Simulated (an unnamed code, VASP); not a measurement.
**Two plane-wave programs on Ca**

```
Ca
1.0
     0.00000    2.79420    2.79420
     2.89200    0.00000    2.79420
     2.89200    2.79420    0.00000
Ca
1
Direct
  0.00000 0.00000 0.00000
```

Change from the starting cell: strain +0.0350 x Voigt [1, 0, 0, 0, 0, 0], atoms carried along.

Alike in both runs: task single point; functional LDA; k mesh 14 × 14 × 14; occupations gaussian, width 0.15 eV; no spin polarisation.

```csv
,VASP,unnamed code
version,VASP 6.6.1,unnamed code
potentials or method,"VASP PAW LDA potentials, release 64 (Ca_sv)","scalar-relativistic, plane waves, PAW"
plane-wave cutoff (eV),520,420
valence electrons in the cell,10,10
```

```tsv
	VASP	unnamed code	unnamed code less VASP
gap on the k mesh at the Fermi level (eV)	none	none	-
pressure (GPa)	-2.5	-2.5	+0.02
traceless stress, the component that is largest in VASP (GPa)	-0.20	-0.20	0.000
```

LDA's correlation is that of Perdew and Zunger in VASP and of Perdew and Wang (1992) in the unnamed code. A gap of «none» marks a metal or a gap that the smearing closes.

Time and hardware:

- unnamed code: 5.3 s of wall time on 1 thread (processor not recorded), started by `dft run input.yaml --threads 1 --pin off --max-ram 1228MiB --backend cpu --events-out ev --progress --plain --runs-dir out`.

Each time is that of a single run on a host shared with other jobs, which can slow it. A run may also have computed things that aren't shown. The unnamed code was a development build. These times show the scale of the cost.
